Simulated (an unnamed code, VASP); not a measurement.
## Two plane-wave programs on Ti3O4

INCAR

```
  PREC = Accurate
  ENCUT = 520
  EDIFF = 1E-6
  ISMEAR = 0
  SIGMA = 0.15
  LREAL = False
  LASPH = True
  NELM = 100
  ALGO = Normal
  ISIF = 2
  LWAVE = False
  LCHARG = True
  GGA = PS
  LELF = True
  LVHAR = True
  NBANDS = 39
```

Contents of KPOINTS:

```
Automatic mesh
0
Gamma
  8 8 14
```

The input POSCAR:

```
Ti3O4
1.0
    3.1676876486     -4.0303540220      0.0000000000
    3.1676876486      4.0303540220      0.0000000000
    0.0000000000      0.0000000000      2.9690273773
Ti O
3 4
Direct
    0.0000000000      0.0000000000      0.5000000000
    0.5000000000      0.0000000000      0.0000000000
    0.0000000000      0.5000000000      0.0000000000
    0.7627833111      0.7627833111      0.0000000000
    0.2588765548      0.7411234452      0.5000000000
    0.2372166889      0.2372166889      0.0000000000
    0.7411234452      0.2588765548      0.5000000000
```

Input for the unnamed code:

```yaml
crystal:
  lattice:
    - [3.1676876486, -4.030354022, 0.0]
    - [3.1676876486, 4.030354022, 0.0]
    - [0.0, 0.0, 2.9690273773]
  atoms:
    - { symbol: Ti, position: [0.0, 0.0, 0.5] }
    - { symbol: Ti, position: [0.5, 0.0, 0.0] }
    - { symbol: Ti, position: [0.0, 0.5, 0.0] }
    - { symbol: O, position: [0.7627833111, 0.7627833111, 0.0] }
    - { symbol: O, position: [0.2588765548, 0.7411234452, 0.5] }
    - { symbol: O, position: [0.2372166889, 0.2372166889, 0.0] }
    - { symbol: O, position: [0.7411234452, 0.2588765548, 0.5] }
basis:
  ecutwfc: 420
kpoints:
  mp_grid: { grid: [8, 8, 14] }
hamiltonian:
  xc: pbesol
scf:
  occupations: { method: gaussian, width: 0.15 }
output:
  forces: true
  stress: true
  eigenvalues: true
```

Change from the starting cell: strain +0.0875 x Voigt [1, 0, 0, 0, 0, 0], atoms carried along.

Alike in both runs: task single point; functional PBEsol; k mesh 8 × 8 × 14; occupations gaussian, width 0.15 eV; no spin polarisation.

```csv
,VASP,unnamed code
version,VASP 6.6.1,unnamed code
potentials or method,"VASP PAW PBE potentials, release 64 (Ti_sv, O)","scalar-relativistic, plane waves, PAW"
plane-wave cutoff (eV),520,420
valence electrons in the cell,60,60
```

The unnamed code gave:

* gap on the k mesh at the Fermi level (eV): none
* pressure (GPa): -15.3
* traceless stress, the component that is largest in VASP (GPa): -7.78
* rms of the force components (eV/Å): 0.317

Task: Estimate VASP's values.

Result: gap on the k mesh at the Fermi level (eV): none; pressure (GPa): -14.7; traceless stress, the component that is largest in VASP (GPa): -7.89; rms of the force components (eV/Å): 0.308.

VASP's potentials were made for PBE, not for PBEsol. Atom by atom the forces differ by 0.009 eV/Å (rms over components). A gap of «none» marks a metal or a gap that the smearing closes.

How long it took:

|  | unnamed code | VASP |
| --- | --- | --- |
| wall time | 11 s | not given |
| run on | 2 threads | 1 core |
| processor | Arm Neoverse V2 | Intel Xeon 6975P-C (Granite Rapids) |
| launch command | `dft run input.yaml --threads 2 --pin off --max-ram 5120MiB --backend cpu --events-out ev --progress --plain --runs-dir out` | `mpirun -np 1 vasp_std > vasp.out` |

Each time is that of a single run on a shared host, so it is rough. A run may also have computed things that aren't shown. The unnamed code was a development build. These times show the scale of the cost.
